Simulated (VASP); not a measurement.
Crystal: Sn.

```
Sn
1.0
    -1.89465    1.89465    1.89465
     1.89465   -1.89465    1.89465
     1.89465    1.89465   -1.89465
Sn
1
Direct
  0.00000 0.00000 0.00000
```

This isn't the form of Sn at room conditions, which is tetragonal (white tin).

* Program: VASP 6.6.1
* Task: relaxation of cell and atoms
* Functional: PBEsol
* Potentials or basis: VASP PAW PBE potentials, release 64 (Sn_d)
* Cutoff: 500 eV
* k mesh: 10 × 10 × 10
* Occupations: fermi-dirac, width 0.1 eV
* Spin: no spin polarisation

At the start: pressure -2.1 GPa; volume 27.20 Å³/atom.

**Question.** How do energy, volume and symmetry change on relaxing?

**Answer.** Over 3 steps the energy falls by 8.1 meV/atom and the volume is 26.03 Å³/atom (-4.3 %); space group Im-3m (No. 229, to 0.1 Å) before and after.

The path:
```csv
step,energy change (eV),largest force (eV/Å),pressure (GPa),volume (Å³)
1,0.0000,0.0000,-2.12,27.20
2,-0.0078,0.0000,0.46,25.81
3,-0.0081,0.0000,0.01,26.03
```

Final structure:
```
CELL_PARAMETERS angstrom
-1.86704 1.86704 1.86704
1.86704 -1.86704 1.86704
1.86704 1.86704 -1.86704
ATOMIC_POSITIONS crystal
Sn 0.00000 0.00000 0.00000
```

Caveat: the PAW data sets were made with another functional, which shifts forces and pressure a little.

The PBEsol cell relaxation behind this needed 16 s (wall time) on one MPI rank of Intel Xeon 8481C. Command: `mpirun -np 1 vasp_std > vasp.out`. The host was shared with other jobs.
